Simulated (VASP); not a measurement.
The system is Be3TeSe2.

```xyz
6
Lattice="4.5216 0.0000 0.0000 -2.2608 3.9158 0.0000 0.0000 0.0000 5.6621" Properties=species:S:1:pos:R:3 pbc="T T T"
Be    0.0000    2.6105    4.0981
Be    2.2608    1.3053    1.5640
Be    0.0000    0.0000    0.0000
Te    0.0000    0.0000    2.8311
Se    0.0000    2.6105    1.2408
Se    2.2608    1.3053    4.4213
```

The cell was generated, and may not be a known phase.

| Item | Value |
| --- | --- |
| Program | VASP 6.6.1 |
| Task | relaxation of cell and atoms |
| Functional | PBE |
| Potentials or basis | VASP PAW PBE potentials, release 64 (Be, Te, Se) |
| Cutoff | 600 eV |
| k mesh | 3 × 3 × 2 |
| Occupations | gaussian, width 0.15 eV |
| Spin | no spin polarisation |

At the start: pressure -0.3 GPa; volume 16.71 Å³/atom.

Question: Where does the relaxation end?

Answer: Over 20 steps the energy falls by 680.5 meV/atom and the volume is 16.66 Å³/atom (-0.3 %); space group P-3m1 (No. 164, to 0.1 Å) before and after.

Step by step:
| step | energy change (eV) | largest force (eV/Å) | pressure (GPa) | volume (Å³) |
| --- | --- | --- | --- | --- |
| 1 | 0.0000 | 1.8086 | -0.33 | 100.25 |
| 2 | -0.5657 | 2.0795 | -1.46 | 99.71 |
| 3 | -1.1333 | 1.1811 | -2.24 | 99.01 |
| 4 | -1.5582 | 0.2398 | -0.30 | 97.34 |
| 5 | -1.5957 | 0.1775 | 0.91 | 96.95 |
| 6 | -1.6167 | 0.8233 | 3.49 | 96.13 |
| 7 | -1.9807 | 1.2913 | -0.48 | 102.40 |
| 8 | -2.0984 | 2.6826 | -5.43 | 116.34 |
| 9 | -2.1656 | 2.1671 | -3.98 | 110.82 |
| 10 | -2.4572 | 2.1085 | -4.46 | 111.69 |
| 11 | -2.8799 | 2.1335 | -4.17 | 112.74 |
| 12 | -3.1682 | 1.8677 | -2.87 | 109.02 |
| 13 | -3.6309 | 0.9218 | 3.26 | 98.37 |
| 14 | -3.6373 | 0.9348 | 4.88 | 96.45 |
| 15 | -3.8359 | 0.8504 | 2.16 | 99.02 |
| 16 | -3.9120 | 0.7226 | -0.35 | 102.12 |
| 17 | -3.9756 | 0.6087 | -0.60 | 102.03 |
| 18 | -4.0742 | 0.0364 | -1.03 | 101.72 |
| 19 | -4.0810 | 0.0229 | 0.84 | 99.11 |
| 20 | -4.0833 | 0.0211 | 0.20 | 99.97 |

Final structure:
```
Be Te Se
1.0
     3.61071    0.00000    0.00000
    -1.80535    3.12696    0.00000
     0.00000    0.00000    8.85437
Be Te Se
3 1 2
Cartesian
  0.0000 2.0846 6.1895
  1.8054 1.0423 2.6649
  0.0000 0.0000 0.0000
  0.0000 0.0000 4.4272
  0.0000 2.0846 1.4101
  1.8054 1.0423 7.4442
```

Caveat: the k points lie up to 0.67 Å⁻¹ apart in the final cell; a cell axis changed by over 15 % at a fixed basis, so the end point is rough.

Time and hardware: the PBE cell relaxation behind this (6 atoms in its input) took 6.3 min of wall time on one MPI rank of Intel Xeon (Emerald Rapids). The command was `mpirun -np 1 vasp_std > vasp.out`. The host was shared with other jobs.
